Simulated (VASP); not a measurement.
Crystal: AlCo.

```
CELL_PARAMETERS angstrom
2.82000 0.00000 0.00000
0.00000 2.82000 0.00000
0.00000 0.00000 2.82000
ATOMIC_POSITIONS crystal
Co 0.00000 0.00000 0.00000
Al 0.50000 0.50000 0.50000
```

* Program: VASP 6.6.1
* Task: relaxation of cell and atoms
* Functional: LDA
* Potentials or basis: VASP PAW LDA potentials, release 64 (Co, Al)
* Cutoff: 600 eV
* k mesh: 14 × 14 × 14
* Occupations: gaussian, width 0.1 eV
* Spin: no spin polarisation

At the start: pressure -5.2 GPa; volume 11.21 Å³/atom.

Problem. How do energy, volume and symmetry change on relaxing?

Solution. Over 3 steps the energy falls by 5.0 meV/atom and the volume is 10.92 Å³/atom (-2.6 %); space group Pm-3m (No. 221, to 0.1 Å) before and after.

The path:
```
step  energy change (eV)  largest force (eV/Å)  pressure (GPa)  volume (Å³)
   1              0.0000                0.0000           -5.25        22.43
   2              0.0005                0.0000            5.92        21.25
   3             -0.0099                0.0000           -0.02        21.84
```

Final structure:
```yaml
crystal:
  lattice:
    - [2.79509, 0.00000, 0.00000]
    - [0.00000, 2.79509, 0.00000]
    - [0.00000, 0.00000, 2.79509]
  atoms:
    - { symbol: Co, position: [0.00000, 0.00000, 0.00000] }
    - { symbol: Al, position: [0.50000, 0.50000, 0.50000] }
```

Caveat: the run has no spin polarisation.

The LDA cell relaxation behind this (2 atoms in its input) took 54 s (wall time) on one MPI rank of Intel Xeon 8481C. Launch command: `mpirun -np 1 vasp_std > vasp.out`. The host was shared with other jobs, which can slow a run.
